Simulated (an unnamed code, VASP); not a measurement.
**One calculation of BaTe, two programs**

File INCAR:

```
SYSTEM = BaTe
PREC     = Accurate       ! precision mode
ENCUT    = 520            ! plane-wave cutoff, eV
EDIFF    = 1E-6           ! SCF threshold, eV
ISMEAR   = 0              ! smearing method
SIGMA    = 0.01           ! smearing width, eV
LREAL    = .FALSE.        ! projectors in reciprocal space
LASPH    = .TRUE.         ! aspherical terms in the spheres
NELM     = 150            ! most SCF steps
ALGO     = Normal         ! electronic algorithm
ISIF     = 2              ! what is computed and relaxed
LWAVE    = .FALSE.        ! write WAVECAR
LCHARG   = .FALSE.        ! write CHGCAR
LNONCOLLINEAR= .TRUE.         ! non-collinear magnetism
MAGMOM   = 0 0 0 0 0 0    ! initial moments
LORBIT   = 11             ! projections on sites
LSORBIT  = .TRUE.         ! spin-orbit coupling
GGA_COMPAT= .FALSE.      
LORBMOM  = .TRUE.       
GGA      = PS             ! functional
NBANDS   = 28             ! bands
```

File KPOINTS:

```
regular mesh
0
G
  6 6 6
  0 0 0
```

Contents of POSCAR:

```
BaTe
1.0
    3.4713714745      3.4713714745      0.0000000000
   -3.4713714745      3.4713714745      0.0000000000
    0.0000000000      3.4713714745      3.4713714745
Ba Te
1 1
Direct
    0.0000000000      0.0000000000      0.0000000000
    0.5000000000      0.5000000000      0.0000000000
```

Input for the unnamed code:

```yaml
crystal:
  lattice:
    - [3.47137147447, 3.47137147447, 0.0]
    - [-3.47137147447, 3.47137147447, 0.0]
    - [0.0, 3.47137147447, 3.47137147447]
  atoms:
    - { symbol: Ba, position: [0.0, 0.0, 0.0] }
    - { symbol: Te, position: [0.5, 0.5, 0.0] }
kpoints:
  mp_grid: { grid: [6, 6, 6] }
scf:
  occupations: { method: fixed }
hamiltonian:
  xc: pbesol
  pseudopotentials: { kind: all_electron, lapw: { basis_error: 0.001 } }
magnetization:
  noncollinear: true
  spin_orbit: true
output:
  forces: true
  stress: true
  eigenvalues: true
  eigenstates:
    nscf_kmesh: { grid: [10, 10, 10] }
    de_dk: true
    e_range: [-9, 11.46373555957]
checkpoint:
  write: ck
  write_wavefunctions: false
```

Alike in both runs: task single point; functional PBEsol; k mesh 6 × 6 × 6; non-collinear spin, spin-orbit coupling.

|  | VASP | unnamed code |
| --- | --- | --- |
| version | VASP 6.6.1 | unnamed code |
| potentials or method | VASP PAW PBE potentials, release 64 (Ba_sv, Te), cutoff 520 eV | all-electron LAPW |
| occupations | gaussian, width 0.01 eV | fixed |

VASP gave:

* pressure (GPa): 0.4

Question: What did the unnamed code give for the same quantities?

Answer: Pressure (GPa): 0.0.

VASP's potentials were made for PBE, not for PBEsol. The unnamed code ran all-electron here, and VASP with PAW potentials.

How long it took:

|  | unnamed code | VASP |
| --- | --- | --- |
| wall time | 54 s | not given |
| run on | 1 thread | 1 core |
| processor | Intel Xeon Platinum 8488C (Sapphire Rapids) | virtual AMD Turin |
| launch command | `dft run input.yaml --threads 1 --pin off --max-ram 3072MiB --backend cpu --events-out ev --progress --plain --runs-dir out` | `mpirun -np 1 vasp_ncl > vasp.out` |

Each run was timed once on a shared host, so it is rough. A time includes anything else that the run computed. The unnamed code was a development build.
